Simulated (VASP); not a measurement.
# Sn3Se (Pm-3m) in VASP: further runs

Runs on Sn3Se. Level: PBE. Tasks: single point.

All numbers are computed with VASP 6.6.1; they aren't measurements. Logs are shortened: lines on timing, memory, paths and dates and some standing lists are left out, and cuts for length are marked.

## Step 1: The cell of the first run

The structure is cubic, space group Pm-3m (No. 221). Conventional cell: a = 4.742 Å, b = 4.742 Å, c = 4.742 Å, α = 90.00°, β = 90.00°, γ = 90.00°. Sn (site symmetry 4/mmm) has 8 Sn at 3.35 Å and 4 Se at 3.35 Å within 4.4 Å. Se (site symmetry m-3m) has 12 Sn at 3.35 Å within 4.4 Å.

## Step 2: Single point, PBE

INCAR reads:

```
SYSTEM = Sn3Se
PREC = Accurate ; ENCUT = 500
EDIFF = 1E-6 ; ISMEAR = 0
SIGMA = 0.2 ; LREAL = .False.
LASPH = .True. ; NELM = 120
ALGO = Normal ; ISIF = 2
LWAVE = .False. ; LCHARG = .False.
GGA = PE ; NBANDS = 32
GGA_COMPAT = .False.
```

KPOINTS reads:

```
regular mesh
0
Gamma
  5 5 5
  0 0 0
```

POSCAR reads:

```
Sn3Se
1.0
    4.7418800000      0.0000000000      0.0000000000
    0.0000000000      4.7418800000      0.0000000000
    0.0000000000      0.0000000000      4.7418800000
Sn Se
3 1
Direct
    0.0000000000      0.5000000000      0.5000000000
    0.5000000000      0.0000000000      0.5000000000
    0.5000000000      0.5000000000      0.0000000000
    0.0000000000      0.0000000000      0.0000000000
```

Potentials or basis: VASP PAW PBE potentials, release 64 (Sn_d, Se).

The run is started by

```console
> cat potpaw_PBE.64/Sn_d/POTCAR potpaw_PBE.64/Se/POTCAR > POTCAR
> mpirun -np 1 vasp_std > vasp.out
```

OUTCAR:

```text
SYSTEM = Sn3Se
   PREC = Accurate
   ENCUT = 500
   EDIFF = 1E-6
   ISMEAR = 0
   LREAL = .False.
   LASPH = .True.
   NELM = 120
   ISIF = 2
   GGA = PE

 ion  position               nearest neighbor table
   1  0.000  0.500  0.500-   2 3.35   3 3.35   3 3.35   2 3.35   2 3.35   3 3.35   3 3.35   2 3.35

   2  0.500  0.000  0.500-   1 3.35   3 3.35   3 3.35   1 3.35   3 3.35   3 3.35   1 3.35   1 3.35

   3  0.500  0.500  0.000-   1 3.35   2 3.35   1 3.35   2 3.35   2 3.35   2 3.35   1 3.35   1 3.35

   4  0.000  0.000  0.000-

  LATTYP: Found a simple cubic cell.
 ALAT       =     4.7418800000

  Lattice vectors:

 A1 = (   4.7418800000,   0.0000000000,   0.0000000000)
 A2 = (   0.0000000000,   4.7418800000,   0.0000000000)
 A3 = (   0.0000000000,   0.0000000000,   4.7418800000)

Analysis of symmetry for initial positions (statically):
=====================================================================
 Subroutine PRICEL returns:
 Original cell was already a primitive cell.

 Routine SETGRP: Setting up the symmetry group for a
 simple cubic supercell.

 Subroutine GETGRP returns: Found 48 space group operations
 (whereof 48 operations were pure point group operations)
 out of a pool of 48 trial point group operations.

The static configuration has the point symmetry O_h .

Analysis of symmetry for dynamics (positions and initial velocities):
=====================================================================
 Subroutine PRICEL returns:
 Original cell was already a primitive cell.

 Routine SETGRP: Setting up the symmetry group for a
 simple cubic supercell.

 Subroutine GETGRP returns: Found 48 space group operations
 (whereof 48 operations were pure point group operations)
 out of a pool of 48 trial point group operations.

The dynamic configuration has the point symmetry O_h .

 Subroutine INISYM returns: Found 48 space group operations
 (whereof 48 operations are pure point group operations),
 and found     1 'primitive' translations

----------------------------------------------------------------------------------------

                                     Primitive cell

  volume of cell :     106.6232

  direct lattice vectors                    reciprocal lattice vectors
     4.741880000  0.000000000  0.000000000     0.210886821  0.000000000  0.000000000
     0.000000000  4.741880000  0.000000000     0.000000000  0.210886821  0.000000000
     0.000000000  0.000000000  4.741880000     0.000000000  0.000000000  0.210886821

  length of vectors
     4.741880000  4.741880000  4.741880000     0.210886821  0.210886821  0.210886821

  position of ions in fractional coordinates (direct lattice)
     0.000000000  0.500000000  0.500000000
     0.500000000  0.000000000  0.500000000
     0.500000000  0.500000000  0.000000000
     0.000000000  0.000000000  0.000000000

  ion indices of the primitive-cell ions
   primitive index   ion index
                 1           1
                 2           2
                 3           3
                 4           4

----------------------------------------------------------------------------------------

 KPOINTS: regular mesh

Automatic generation of k-mesh.
 Grid dimensions read from file:
 generate k-points for:    5    5    5

 Generating k-lattice:

  Cartesian coordinates                     Fractional coordinates (reciprocal lattice)
     0.042177364  0.000000000  0.000000000     0.200000000  0.000000000  0.000000000
     0.000000000  0.042177364  0.000000000     0.000000000  0.200000000  0.000000000
     0.000000000  0.000000000  0.042177364     0.000000000  0.000000000  0.200000000

  Length of vectors
     0.042177364  0.042177364  0.042177364

  Shift w.r.t. Gamma in fractional coordinates (k-lattice)
     0.000000000  0.000000000  0.000000000

 Subroutine IBZKPT returns following result:
 ===========================================

 Found     10 irreducible k-points:

 Following reciprocal coordinates:
            Coordinates               Weight
  0.000000  0.000000  0.000000      1.000000
  0.200000  0.000000  0.000000      6.000000
  0.400000  0.000000  0.000000      6.000000
  0.200000  0.200000  0.000000     12.000000
  0.400000  0.200000  0.000000     24.000000
  0.400000  0.400000  0.000000     12.000000
  0.200000  0.200000  0.200000      8.000000
  0.400000  0.200000  0.200000     24.000000
  0.400000  0.400000  0.200000     24.000000
  0.400000  0.400000  0.400000      8.000000
   k-points           NKPTS =     10   k-points in BZ     NKDIM =     10   number of bands    NBANDS=     32
   number of dos      NEDOS =    301   number of ions     NIONS =      4
   total plane-waves  NPLWV =  46656
   dimension x,y,z NGX =    36 NGY =   36 NGZ =   36
   dimension x,y,z NGXF=    72 NGYF=   72 NGZF=   72
   ions per type =               3   1
   NGX,Y,Z   is equivalent  to a cutoff of  12.62, 12.62, 12.62 a.u.
   NGXF,Y,Z  is equivalent  to a cutoff of  25.24, 25.24, 25.24 a.u.
 SYSTEM =  Sn3Se
   PREC   = accura    normal or accurate (medium, high low for compatibility)
   ISTART =      0    job   : 0-new  1-cont  2-samecut
   ICHARG =      2    charge: 1-file 2-atom 10-const
   ISPIN  =      1    spin polarized calculation?
   LNONCOLLINEAR =      F non collinear calculations
   LSORBIT =      F    spin-orbit coupling
   LASPH  =      T    aspherical Exc in radial PAW
   ENCUT  =  500.0 eV  36.75 Ry    6.06 a.u.   8.65  8.65  8.65*2*pi/ulx,y,z
   NELM   =    120;   NELMIN=  2; NELMDL= -5     # of ELM steps
   EDIFF  = 0.1E-05   stopping-criterion for ELM
   LREAL  =      F    real-space projection
   EDIFFG = 0.1E-04   stopping-criterion for IOM
   NSW    =      0    number of steps for IOM
   IBRION =     -1    ionic relax: 0-MD 1-quasi-New 2-CG
   NFREE  =      0    steps in history (QN), initial steepest desc. (CG)
   ISIF   =      2    stress and relaxation
   ISYM   =      2    0-nonsym 1-usesym 2-fastsym
   POTIM  = 0.5000    time-step for ionic-motion
   TEBEG  =    0.0;   TEEND  =   0.0 temperature during run
   PSTRESS=    0.0 pullay stress
   NELECT =      48.0000    total number of electrons
   NUPDOWN=      -1.0000    fix difference up-down
   EMIN   =  10.00;   EMAX   =-10.00  energy-range for DOS
   EFERMI =   0.00;   METHOD = LEGACY
   ISMEAR =     0;   SIGMA  =   0.20  broadening in eV -4-tet -1-fermi 0-gaus
   EFERMI_NEDOS =   21; number of points for ismear=-14 and -15
   IALGO  =     38    algorithm
   IMIX   =      4    mixing-type and parameters
     AMIX     =   0.40;   BMIX     =  1.00
     AMIX_MAG =   1.60;   BMIX_MAG =  1.00
  volume/ion in A,a.u.               =      26.66       179.88
  Fermi-wavevector in a.u.,A,eV,Ry     =   1.254695  2.371029 21.419087  1.574258
  Thomas-Fermi vector in A             =   2.388487
   LORBIT       =      0    0 simple, 1 ext, 2 COOP (PROOUT), +10 PAW based schemes
   GGA     = PE    functional components
   LHFCALC =     F    Hartree Fock is set to
   AEXX    =    0.0000 exact exchange contribution
   IVDW    =     0    specifies the selected vdW correction
   LEPSILON=     F    determine dielectric tensor
   LRPA    =     F    only Hartree local field effects (RPA)
 non-spin polarized calculation
 Gauss-broadening in eV      SIGMA  =   0.20
  energy-cutoff  :      500.00
  volume of cell :      106.62
 maximum number of plane-waves:      2721
 NGX is ok and might be reduce to    36

 number of electron      47.9999994 magnetization

 Free energy of the ion-electron system (eV)
  ---------------------------------------------------
  ext. energy  EPLUGINS =         0.00000000
  ---------------------------------------------------
  free energy    TOTEN  =       -14.86019143 eV

  energy without entropy =      -14.81180059  energy(sigma->0) =      -14.83599601

 E-fermi :   7.2084     XC(G=0): -10.1688

 val. band max:        7.1274876242   @ k =   0.4000   0.2000   0.2000
 cond. band min:       7.2169067630   @ k =   0.0000   0.0000   0.0000
 fundamental gap:      0.0894191388
 Fermi energy:         7.2084345788

 k-point     1 :       0.0000    0.0000    0.0000
  band No.  band energies     occupation
      1     -14.5812      2.00000
      2     -14.5812      2.00000
      3     -14.5812      2.00000
      4     -14.5629      2.00000
      5     -14.5629      2.00000
      6     -14.5264      2.00000
[... 24 lines left out ...]
     31      12.6906      0.00000
     32      12.9121      0.00000

 k-point     2 :       0.2000    0.0000    0.0000
  band No.  band energies     occupation
      1     -14.5771      2.00000
      2     -14.5619      2.00000
      3     -14.5619      2.00000
      4     -14.5615      2.00000
      5     -14.5515      2.00000
      6     -14.5131      2.00000
[... 24 lines left out ...]
     31      12.7447      0.00000
     32      12.7447      0.00000

 k-point     3 :       0.4000    0.0000    0.0000
  band No.  band energies     occupation
      1     -14.5695      2.00000
      2     -14.5595      2.00000
      3     -14.5258      2.00000
      4     -14.5218      2.00000
      5     -14.5218      2.00000
      6     -14.5017      2.00000
[... 24 lines left out ...]
     31      11.4895      0.00000
     32      13.7454      0.00000

 k-point     4 :       0.2000    0.2000    0.0000
  band No.  band energies     occupation
      1     -14.5635      2.00000
      2     -14.5633      2.00000
      3     -14.5554      2.00000
      4     -14.5521      2.00000
      5     -14.5331      2.00000
      6     -14.5026      2.00000
[... 164 lines left out ...]
     31      12.0463      0.00000
     32      14.2194      0.00000

 k-point     9 :       0.4000    0.4000    0.2000
  band No.  band energies     occupation
      1     -14.5532      2.00000
      2     -14.5520      2.00000
      3     -14.5481      2.00000
      4     -14.5225      2.00000
      5     -14.5140      2.00000
      6     -14.4934      2.00000
[... 24 lines left out ...]
     31      13.0211      0.00000
     32      14.5969      0.00000

 k-point    10 :       0.4000    0.4000    0.4000
  band No.  band energies     occupation
      1     -14.5631      2.00000
      2     -14.5561      2.00000
      3     -14.5561      2.00000
      4     -14.5426      2.00000
      5     -14.5161      2.00000
      6     -14.5010      2.00000
[... 24 lines left out ...]
     31      12.9978      0.00000
     32      14.7759      0.00000

------------------------ aborting loop because EDIFF is reached ----------------------------------------

  FORCE on cell =-STRESS in cart. coord.  units (eV):
  Direction    XX          YY          ZZ          XY          YZ          ZX
  --------------------------------------------------------------------------------------
  -------------------------------------------------------------------------------------
  Total        0.3317877      0.3317877      0.3317877     -0.0000000      0.0000000     -0.0000000
  in kB        4.9856198      4.9856198      4.9856198     -0.0000000      0.0000000     -0.0000000
  external PRESSURE =       4.9856198 kB  Pullay stress =       0.0000000 kB

 VOLUME and BASIS-vectors are now :
 -----------------------------------------------------------------------------
  energy-cutoff  :      500.00
  volume of cell :      106.62
      direct lattice vectors                 reciprocal lattice vectors
     4.741880000  0.000000000  0.000000000     0.210886821  0.000000000  0.000000000
     0.000000000  4.741880000  0.000000000     0.000000000  0.210886821  0.000000000
     0.000000000  0.000000000  4.741880000     0.000000000  0.000000000  0.210886821

 POSITION                                       TOTAL-FORCE (eV/Angst)
 -----------------------------------------------------------------------------------
      0.00000      2.37094      2.37094         0.000000      0.000000      0.000000
      2.37094      0.00000      2.37094         0.000000      0.000000      0.000000
      2.37094      2.37094      0.00000         0.000000      0.000000      0.000000
      0.00000      0.00000      0.00000         0.000000      0.000000      0.000000
 -----------------------------------------------------------------------------------
    total drift:                                0.000000      0.000000      0.000000

  FREE ENERGIE OF THE ION-ELECTRON SYSTEM (eV)
  ---------------------------------------------------
  free  energy   TOTEN  =       -14.8601914288 eV

  energy  without entropy=      -14.8118005868  energy(sigma->0) =      -14.83599601
```

It took 25 s on 1 thread of Intel Xeon (Emerald Rapids), shared host; peak memory 0.2 GiB.

Results:

```
Free energy            : -14.8602 eV
Pressure               : 0.5 GPa
Band gap on the k mesh : zero (bands 24 and 25 overlap by 1.51 eV)
```

Levels at points of the mesh, in eV from the Fermi level:
```
           k point  band 21  band 22  band 23  band 24  band 25  band 26  band 27  band 28
(0.00, 0.00, 0.00)    -4.26    -4.26     0.01     0.01     0.01     2.31     2.31     2.31
```

Caveat: spin-orbit coupling is left out, which moves the levels of the heavy elements.

## Step 3: Single point, PBE

INCAR reads:

```
SYSTEM = Sn3Se
  PREC = Accurate
  ENCUT = 500
  EDIFF = 1E-6
  ISMEAR = 0
  SIGMA = 0.1
  LREAL = .False.
  LASPH = .True.
  NELM = 120
  ALGO = Normal
  ISIF = 2
  LWAVE = .False.
  LCHARG = .False.
  GGA = PE
  NBANDS = 32
  GGA_COMPAT = .False.
```

KPOINTS reads:

```
Automatic mesh
0
Gamma
  5 5 5
  0 0 0
```

POSCAR is that of step 2.

Potentials or basis: VASP PAW PBE potentials, release 64 (Sn_d, Se).

The run is started by

```console
> cat potpaw_PBE.64/Sn_d/POTCAR potpaw_PBE.64/Se/POTCAR > POTCAR
> mpirun -np 1 vasp_std > vasp.out
```

Wall time 38 s (1 thread of Intel Xeon (Emerald Rapids), shared host); peak memory 0.2 GiB.

It converged, with:

```yaml
Free_energy: -14.8426 eV
Pressure: 0.7 GPa
Band_gap_on_the_k_mesh: zero (bands 24 and 25 overlap by 1.50 eV)
```

Levels at points of the mesh, in eV from the Fermi level:
```tsv
k point	band 21	band 22	band 23	band 24	band 25	band 26	band 27	band 28
(0.00, 0.00, 0.00)	-4.26	-4.26	0.01	0.01	0.01	2.31	2.31	2.31
```

Caveat: spin-orbit coupling is left out, which moves the levels of the heavy elements.

The gap in the log of VASP goes by the Fermi energy; the results here count the filled bands.